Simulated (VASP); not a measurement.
A run of VASP 6.6.1 is set up as follows.

File INCAR:

```
PREC = Accurate ; ENCUT = 520
EDIFF = 1E-7 ; ISMEAR = -1
SIGMA = 0.05 ; LREAL = False
LASPH = True ; NELM = 100
ALGO = Normal ; ISIF = 2
LWAVE = False ; LCHARG = True
GGA = PE ; LELF = True
LVHAR = True ; NBANDS = 20
```

File KPOINTS:

```
regular mesh
0
Gamma
  17 17 9
```

File POSCAR:

```
Mn
1.0
    2.1844606730      0.0000000000      0.0000000000
   -1.0922303365      1.8917984364      0.0000000000
    0.0000000000      0.0000000000      3.5232477067
Mn
2
Direct
    0.3333333333      0.6666666667      0.2500000000
    0.6666666667      0.3333333333      0.7500000000
```

Potentials or basis: VASP PAW PBE potentials, release 64 (Mn_pv).

The run is started by

```bash
$ cat potpaw_PBE.64/Mn_pv/POTCAR > POTCAR
$ mpirun -np 1 vasp_std > vasp.out
```

(1) Predict the band gap on the k mesh.

(2) What does it give for the pressure?

Answers

(1) zero (band 13 reaches 18.56 eV, above the bottom of band 14 at 15.14 eV).

(2) 251.5 GPa.

Caveat: the run has no spin polarisation.

Cost: the PBE single point behind this (2 atoms in its input) took 30 s (wall time) on one MPI rank of Intel Xeon 6975P-C. The host was shared with other jobs, which can slow a run.
